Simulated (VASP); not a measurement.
# MgSe (Imm2) in VASP: further runs

MgSe is run at these levels: r2SCAN; tasks: single point.

Program: VASP 6.6.1. These are calculated values, not measurements. Logs are shortened: lines on timing, memory, paths and dates and some standing lists are left out, and cuts for length are marked.

## 1. The cell of the first run

It takes space group Imm2 (No. 44, orthorhombic). The conventional cell has a = 4.164 Å, b = 4.245 Å, c = 5.889 Å, α = 90.00°, β = 90.00°, γ = 90.00°. Mg (site symmetry mm2) has 4 Se at 2.56 to 2.57 Å within 3.4 Å. Se (site symmetry mm2) has 4 Mg at 2.56 to 2.57 Å within 3.4 Å.

## 2. Single point, r2SCAN, non-collinear spin, zero start, spin-orbit coupling

File POSCAR:

```
MgSe
1.0
    0.0285486949      2.9728359034      2.9442872085
    2.9728359034      0.0285486949      2.9442872085
    3.0013845982      3.0013845982     -0.0000000001
Mg Se
1 1
Direct
    0.0018730867      0.0018730867     -0.0018730867
    0.2481269133      0.2481269133      0.2518730867
```

File INCAR.step1:

```
PREC = Accurate ; ENCUT = 660
ISMEAR = 0 ; SIGMA = 0.01
LREAL = F ; LASPH = T
NELM = 200 ; LNONCOLLINEAR = T
MAGMOM = 0 0 0 0 0 0 ; LSORBIT = T
GGA_COMPAT = F ; NBANDS = 20
GGA = PE ; ALGO = Normal
EDIFF = 1E-5 ; LWAVE = T
LCHARG = F
```

File INCAR.step2:

```
PREC = Accurate ; ENCUT = 660
EDIFF = 1E-6 ; ISMEAR = 0
SIGMA = 0.01 ; LREAL = F
LASPH = T ; NELM = 200
ALGO = Normal ; ISIF = 2
LWAVE = F ; LCHARG = F
LNONCOLLINEAR = T ; MAGMOM = 0 0 0 0 0 0
LORBIT = 11 ; LSORBIT = T
GGA_COMPAT = F ; LORBMOM = T
METAGGA = R2SCAN ; LMIXTAU = T
NBANDS = 20 ; ISTART = 1
```

File KPOINTS:

```
Automatic mesh
0
Gamma
  6 6 6
```

Potentials or basis: VASP PAW PBE potentials, release 64 (Mg, Se).

Started as:

```console
$ cat potpaw_PBE.64/Mg/POTCAR potpaw_PBE.64/Se/POTCAR > POTCAR
$ cp INCAR.step1 INCAR
$ mpirun -np 1 vasp_ncl > vasp.out
$ cp INCAR.step2 INCAR
$ mpirun -np 1 vasp_ncl > vasp.out
```

OUTCAR:

```text
PREC = Accurate
   ENCUT = 660
   EDIFF = 1E-6
   ISMEAR = 0
   LREAL = F
   LASPH = T
   NELM = 200
   ISIF = 2
   LNONCOLLINEAR = T
   LORBIT = 11
   LSORBIT = T
   METAGGA = R2SCAN
   ISTART = 1

 ion  position               nearest neighbor table
   1  0.002  0.002  0.998-   2 2.56   2 2.56   2 2.57   2 2.57
   2  0.248  0.248  0.252-   1 2.56   1 2.56   1 2.57   1 2.57

  LATTYP: Found a body centered orthorhombic cell.
 ALAT       =     4.1638509018
 B/A-ratio  =     1.0193926019
 C/A-ratio  =     1.4142135624

  Lattice vectors:

 A1 = (   2.9728359033,   0.0285486948,  -2.9442872086)
 A2 = (  -2.9728359034,  -0.0285486949,  -2.9442872085)
 A3 = (   0.0285486949,   2.9728359034,   2.9442872085)

Analysis of symmetry for initial positions (statically):
=====================================================================
 Subroutine PRICEL returns:
 Original cell was already a primitive cell.

 Routine SETGRP: Setting up the symmetry group for a
 body centered orthorhombic supercell.

 Subroutine GETGRP returns: Found  4 space group operations
 (whereof  4 operations were pure point group operations)
 out of a pool of  8 trial point group operations.

The static configuration has the point symmetry C_2v.

Analysis of symmetry for dynamics (positions and initial velocities):
=====================================================================
 Subroutine PRICEL returns:
 Original cell was already a primitive cell.

 Routine SETGRP: Setting up the symmetry group for a
 body centered orthorhombic supercell.

 Subroutine GETGRP returns: Found  4 space group operations
 (whereof  4 operations were pure point group operations)
 out of a pool of  8 trial point group operations.

The dynamic configuration has the point symmetry C_2v.

Analysis of structural, dynamic, and magnetic symmetry:
=====================================================================
 Subroutine PRICEL returns:
 Original cell was already a primitive cell.

 Routine SETGRP: Setting up the symmetry group for a
 body centered orthorhombic supercell.

 Subroutine GETGRP returns: Found  4 space group operations
 (whereof  4 operations were pure point group operations)
 out of a pool of  8 trial point group operations.

[... 731 lines left out ...]
      3.00138      3.00138      0.01103        -0.000000     -0.000000     -0.000468
      1.50069      1.50069      1.46111         0.000000      0.000000      0.000468
 -----------------------------------------------------------------------------------
    total drift:                                0.000000      0.000000      0.001159

  FREE ENERGIE OF THE ION-ELECTRON SYSTEM (eV)
  ---------------------------------------------------
  free  energy   TOTEN  =       -21.4136247370 eV

  energy  without entropy=      -21.4136247370  energy(sigma->0) =      -21.41362474

 orbital moment (x)

 # of ion     p       d       tot
 ----------------------------------------
  1         0.000   0.000   0.000
  2        -0.000  -0.000  -0.000
 ----------------------------------------
            0.000   0.000   0.000

 orbital moment (y)

 # of ion     p       d       tot
 ----------------------------------------
  1        -0.000  -0.000  -0.000
  2         0.000   0.000   0.000
 ----------------------------------------
           -0.000  -0.000  -0.000

 orbital moment (z)

 # of ion     p       d       tot
 ----------------------------------------
  1        -0.000  -0.000  -0.000
  2         0.000   0.000   0.000
 ----------------------------------------
           -0.000  -0.000  -0.000

 Spin-Orbit-Coupling matrix elements

 Ion:    1  E_soc:     -0.0000907
 l=   1
     0.0000000    -0.0000151    -0.0000150
    -0.0000151     0.0000000    -0.0000151
    -0.0000150    -0.0000151     0.0000000
 l=   2
     0.0000000    -0.0000000     0.0000000    -0.0000000    -0.0000000
    -0.0000000     0.0000000    -0.0000000    -0.0000000    -0.0000000
     0.0000000    -0.0000000     0.0000000    -0.0000000     0.0000000
    -0.0000000    -0.0000000    -0.0000000     0.0000000    -0.0000000
    -0.0000000    -0.0000000     0.0000000    -0.0000000     0.0000000
 l=   3
     0.0000000     0.0000000     0.0000000     0.0000000     0.0000000     0.0000000     0.0000000
     0.0000000     0.0000000     0.0000000     0.0000000     0.0000000     0.0000000     0.0000000
     0.0000000     0.0000000     0.0000000     0.0000000     0.0000000     0.0000000     0.0000000
     0.0000000     0.0000000     0.0000000     0.0000000     0.0000000     0.0000000     0.0000000
     0.0000000     0.0000000     0.0000000     0.0000000     0.0000000     0.0000000     0.0000000
     0.0000000     0.0000000     0.0000000     0.0000000     0.0000000     0.0000000     0.0000000
     0.0000000     0.0000000     0.0000000     0.0000000     0.0000000     0.0000000     0.0000000

 Ion:    2  E_soc:     -0.0331082
 l=   1
     0.0000000    -0.0055178    -0.0055108
    -0.0055178     0.0000000    -0.0055178
    -0.0055108    -0.0055178     0.0000000
 l=   2
     0.0000000    -0.0000013     0.0000000    -0.0000013    -0.0000013
    -0.0000013     0.0000000    -0.0000010    -0.0000013    -0.0000003
     0.0000000    -0.0000010     0.0000000    -0.0000010     0.0000000
    -0.0000013    -0.0000013    -0.0000010     0.0000000    -0.0000003
    -0.0000013    -0.0000003     0.0000000    -0.0000003     0.0000000
 l=   3
     0.0000000     0.0000000     0.0000000     0.0000000     0.0000000     0.0000000     0.0000000
     0.0000000     0.0000000     0.0000000     0.0000000     0.0000000     0.0000000     0.0000000
     0.0000000     0.0000000     0.0000000     0.0000000     0.0000000     0.0000000     0.0000000
     0.0000000     0.0000000     0.0000000     0.0000000     0.0000000     0.0000000     0.0000000
     0.0000000     0.0000000     0.0000000     0.0000000     0.0000000     0.0000000     0.0000000
     0.0000000     0.0000000     0.0000000     0.0000000     0.0000000     0.0000000     0.0000000
     0.0000000     0.0000000     0.0000000     0.0000000     0.0000000     0.0000000     0.0000000

 total charge

# of ion       s       p       d       tot
------------------------------------------
    1        0.155   0.135   0.031   0.321
    2        1.422   2.572   0.008   4.002
--------------------------------------------------
tot          1.577   2.707   0.039   4.323

 magnetization (x)

# of ion       s       p       d       tot
------------------------------------------
    1        0.000  -0.000   0.000  -0.000
    2        0.000   0.000   0.000   0.000
--------------------------------------------------
tot          0.000  -0.000   0.000  -0.000

 magnetization (y)

# of ion       s       p       d       tot
------------------------------------------
    1        0.000   0.000   0.000   0.000
    2        0.000   0.000   0.000   0.000
--------------------------------------------------
tot          0.000   0.000   0.000   0.000

 magnetization (z)

# of ion       s       p       d       tot
------------------------------------------
    1        0.000   0.000  -0.000  -0.000
    2        0.000  -0.000   0.000  -0.000
--------------------------------------------------
tot          0.000  -0.000  -0.000  -0.000
```

OUTCAR.step1:

```text
PREC = Accurate
   ENCUT = 660
   ISMEAR = 0
   LREAL = F
   LASPH = T
   NELM = 200
   LNONCOLLINEAR = T
   LSORBIT = T
[... 837 lines left out ...]
     0.0000000     0.0000000     0.0000000     0.0000000     0.0000000     0.0000000     0.0000000
     0.0000000     0.0000000     0.0000000     0.0000000     0.0000000     0.0000000     0.0000000
     0.0000000     0.0000000     0.0000000     0.0000000     0.0000000     0.0000000     0.0000000
     0.0000000     0.0000000     0.0000000     0.0000000     0.0000000     0.0000000     0.0000000
     0.0000000     0.0000000     0.0000000     0.0000000     0.0000000     0.0000000     0.0000000
     0.0000000     0.0000000     0.0000000     0.0000000     0.0000000     0.0000000     0.0000000

=======================================================================

 ========================================================
```

Wall time 22 min (1 thread of Oxide Virtual Turin-like, shared host); peak memory 0.52 GiB.

Results:

```yaml
Free_energy: -21.4136 eV
Pressure: 0.3 GPa
Net_moment: 0.00 μB per cell
Valence_electrons_inside_the_program's_atomic_spheres: Mg 0.32; Se 4.00
```

Stress tensor (GPa, compression positive):
```
 0.26 -0.50  0.00
-0.50  0.26  0.00
 0.00  0.00  0.43
```

Moments on the atoms (μB; x, y, z):
```
Mg  0.00 0.00 0.00
Se  0.00 0.00 0.00
```

Caveat: the PAW data sets were made with another functional, which shifts forces and pressure a little.

## 3. Single point, r2SCAN, non-collinear spin, zero start, spin-orbit coupling

POSCAR is that of step 2.

File INCAR.step1:

```
SYSTEM = MgSe
PREC     = Accurate       ! precision mode
ENCUT    = 660            ! plane-wave cutoff, eV
ISMEAR   = 0              ! smearing method
SIGMA    = 0.01           ! smearing width, eV
LREAL    = .FALSE.        ! projectors in reciprocal space
LASPH    = .TRUE.         ! aspherical terms in the spheres
NELM     = 200            ! most SCF steps
MAGMOM   = 0 0 0 0 0 0    ! initial moments
LSORBIT  = .TRUE.         ! spin-orbit coupling
GGA_COMPAT= .FALSE.      
NBANDS   = 20             ! bands
GGA      = PE             ! functional
ALGO     = Normal         ! electronic algorithm
EDIFF    = 1E-5           ! SCF threshold, eV
LWAVE    = .TRUE.         ! write WAVECAR
LCHARG   = .FALSE.        ! write CHGCAR
```

File INCAR.step2:

```
SYSTEM = MgSe
PREC     = Accurate       ! precision mode
ENCUT    = 660            ! plane-wave cutoff, eV
EDIFF    = 1E-6           ! SCF threshold, eV
ISMEAR   = 0              ! smearing method
SIGMA    = 0.01           ! smearing width, eV
LREAL    = .FALSE.        ! projectors in reciprocal space
LASPH    = .TRUE.         ! aspherical terms in the spheres
NELM     = 200            ! most SCF steps
ALGO     = Normal         ! electronic algorithm
ISIF     = 2              ! what is computed and relaxed
LWAVE    = .FALSE.        ! write WAVECAR
LCHARG   = .TRUE.         ! write CHGCAR
MAGMOM   = 0 0 0 0 0 0    ! initial moments
LORBIT   = 11             ! projections on sites
LSORBIT  = .TRUE.         ! spin-orbit coupling
GGA_COMPAT= .FALSE.      
LORBMOM  = .TRUE.       
METAGGA  = R2SCAN         ! meta-GGA
LMIXTAU  = .TRUE.       
LVHAR    = .TRUE.       
NBANDS   = 20             ! bands
ISTART   = 1
```

File KPOINTS:

```
regular mesh
0
G
  6 6 6
  0 0 0
```

Potentials or basis: VASP PAW PBE potentials, release 64 (Mg, Se).

Started as:

```console
$ cat potpaw_PBE.64/Mg/POTCAR potpaw_PBE.64/Se/POTCAR > POTCAR
$ cp INCAR.step1 INCAR
$ mpirun -np 1 vasp_ncl > vasp.out
$ cp INCAR.step2 INCAR
$ mpirun -np 1 vasp_ncl > vasp.out
```

OUTCAR:

```text
SYSTEM = MgSe
   PREC = Accurate
   ENCUT = 660
   EDIFF = 1E-6
   ISMEAR = 0
   LREAL = .FALSE.
   LASPH = .TRUE.
   NELM = 200
   ISIF = 2
   LORBIT = 11
   LSORBIT = .TRUE.
   METAGGA = R2SCAN
   ISTART = 1

 ion  position               nearest neighbor table
   1  0.002  0.002  0.998-   2 2.56   2 2.56   2 2.57   2 2.57
   2  0.248  0.248  0.252-   1 2.56   1 2.56   1 2.57   1 2.57

  LATTYP: Found a body centered orthorhombic cell.
 ALAT       =     4.1638509018
 B/A-ratio  =     1.0193926019
 C/A-ratio  =     1.4142135624

  Lattice vectors:

 A1 = (   2.9728359033,   0.0285486948,  -2.9442872086)
 A2 = (  -2.9728359034,  -0.0285486949,  -2.9442872085)
 A3 = (   0.0285486949,   2.9728359034,   2.9442872085)

Analysis of symmetry for initial positions (statically):
=====================================================================
 Subroutine PRICEL returns:
 Original cell was already a primitive cell.

 Routine SETGRP: Setting up the symmetry group for a
 body centered orthorhombic supercell.
[... 817 lines left out ...]
     0.0000000     0.0000000     0.0000000     0.0000000     0.0000000     0.0000000     0.0000000
     0.0000000     0.0000000     0.0000000     0.0000000     0.0000000     0.0000000     0.0000000
     0.0000000     0.0000000     0.0000000     0.0000000     0.0000000     0.0000000     0.0000000
     0.0000000     0.0000000     0.0000000     0.0000000     0.0000000     0.0000000     0.0000000
     0.0000000     0.0000000     0.0000000     0.0000000     0.0000000     0.0000000     0.0000000
     0.0000000     0.0000000     0.0000000     0.0000000     0.0000000     0.0000000     0.0000000

 Ion:    2  E_soc:     -0.0331082
 l=   1
     0.0000000    -0.0055178    -0.0055108
    -0.0055178     0.0000000    -0.0055178
    -0.0055108    -0.0055178     0.0000000
 l=   2
     0.0000000    -0.0000013     0.0000000    -0.0000013    -0.0000013
    -0.0000013     0.0000000    -0.0000010    -0.0000013    -0.0000003
     0.0000000    -0.0000010     0.0000000    -0.0000010     0.0000000
    -0.0000013    -0.0000013    -0.0000010     0.0000000    -0.0000003
    -0.0000013    -0.0000003     0.0000000    -0.0000003     0.0000000
 l=   3
     0.0000000     0.0000000     0.0000000     0.0000000     0.0000000     0.0000000     0.0000000
     0.0000000     0.0000000     0.0000000     0.0000000     0.0000000     0.0000000     0.0000000
     0.0000000     0.0000000     0.0000000     0.0000000     0.0000000     0.0000000     0.0000000
     0.0000000     0.0000000     0.0000000     0.0000000     0.0000000     0.0000000     0.0000000
     0.0000000     0.0000000     0.0000000     0.0000000     0.0000000     0.0000000     0.0000000
     0.0000000     0.0000000     0.0000000     0.0000000     0.0000000     0.0000000     0.0000000
     0.0000000     0.0000000     0.0000000     0.0000000     0.0000000     0.0000000     0.0000000

 total charge

# of ion       s       p       d       tot
------------------------------------------
    1        0.155   0.135   0.031   0.321
    2        1.422   2.572   0.008   4.002
--------------------------------------------------
tot          1.577   2.707   0.039   4.323

 magnetization (x)

# of ion       s       p       d       tot
------------------------------------------
    1        0.000  -0.000   0.000  -0.000
    2        0.000   0.000   0.000   0.000
--------------------------------------------------
tot          0.000  -0.000   0.000  -0.000

 magnetization (y)

# of ion       s       p       d       tot
------------------------------------------
    1        0.000   0.000   0.000   0.000
    2        0.000   0.000   0.000   0.000
--------------------------------------------------
tot          0.000   0.000   0.000   0.000

 magnetization (z)

# of ion       s       p       d       tot
------------------------------------------
    1        0.000   0.000  -0.000  -0.000
    2        0.000  -0.000   0.000  -0.000
--------------------------------------------------
tot          0.000  -0.000  -0.000  -0.000
```

OUTCAR.step1:

```text
SYSTEM = MgSe
   PREC = Accurate
   ENCUT = 660
   ISMEAR = 0
   LREAL = .FALSE.
[... 840 lines left out ...]
     0.0000000     0.0000000     0.0000000     0.0000000     0.0000000     0.0000000     0.0000000
     0.0000000     0.0000000     0.0000000     0.0000000     0.0000000     0.0000000     0.0000000
     0.0000000     0.0000000     0.0000000     0.0000000     0.0000000     0.0000000     0.0000000
     0.0000000     0.0000000     0.0000000     0.0000000     0.0000000     0.0000000     0.0000000
     0.0000000     0.0000000     0.0000000     0.0000000     0.0000000     0.0000000     0.0000000
     0.0000000     0.0000000     0.0000000     0.0000000     0.0000000     0.0000000     0.0000000

=======================================================================

 ========================================================
```

OSZICAR.step1:

```text
N       E                     dE             d eps       ncg     rms          rms(c)
DAV:   1     0.336157551576E+02    0.33616E+02   -0.32040E+03  3000   0.761E+02
DAV:   2    -0.449877095730E+01   -0.38115E+02   -0.34530E+02  3876   0.123E+02
DAV:   3    -0.784267673002E+01   -0.33439E+01   -0.33188E+01  3776   0.370E+01
DAV:   4    -0.787832218951E+01   -0.35645E-01   -0.35636E-01  3504   0.436E+00
DAV:   5    -0.787862905581E+01   -0.30687E-03   -0.30686E-03  3392   0.430E-01    0.303E+00
DAV:   6    -0.755560591515E+01    0.32302E+00   -0.32026E-01  3288   0.320E+00    0.184E+00
DAV:   7    -0.752091753334E+01    0.34688E-01   -0.16310E-01  3304   0.219E+00    0.105E+00
DAV:   8    -0.752526009214E+01   -0.43426E-02   -0.40517E-03  3308   0.431E-01    0.568E-01
DAV:   9    -0.752627957984E+01   -0.10195E-02   -0.10586E-03  3392   0.257E-01    0.199E-01
DAV:  10    -0.752623037968E+01    0.49200E-04   -0.38925E-05  3308   0.443E-02    0.122E-01
DAV:  11    -0.752636473502E+01   -0.13436E-03   -0.25804E-04  3128   0.870E-02    0.181E-02
DAV:  12    -0.752636815419E+01   -0.34192E-05   -0.10328E-05  3456   0.205E-02
   1 F= -.75263682E+01 E0= -.75263682E+01  d E =-.118617E-58  mag=    -0.0000     0.0000     0.0000
```

It took 23 min on 1 thread of Oxide Virtual Turin-like, shared host; peak memory 0.52 GiB.

Results:

```
Free energy                                           : -21.4136 eV
Pressure                                              : 0.3 GPa
Net moment                                            : 0.00 μB per cell
Valence electrons inside the program's atomic spheres : Mg 0.32; Se 4.00
```

Moments on the atoms (μB; x, y, z):
```
Mg  0.00 0.00 0.00
Se  0.00 0.00 0.00
```

Caveat: the PAW data sets were made with another functional, which shifts forces and pressure a little.
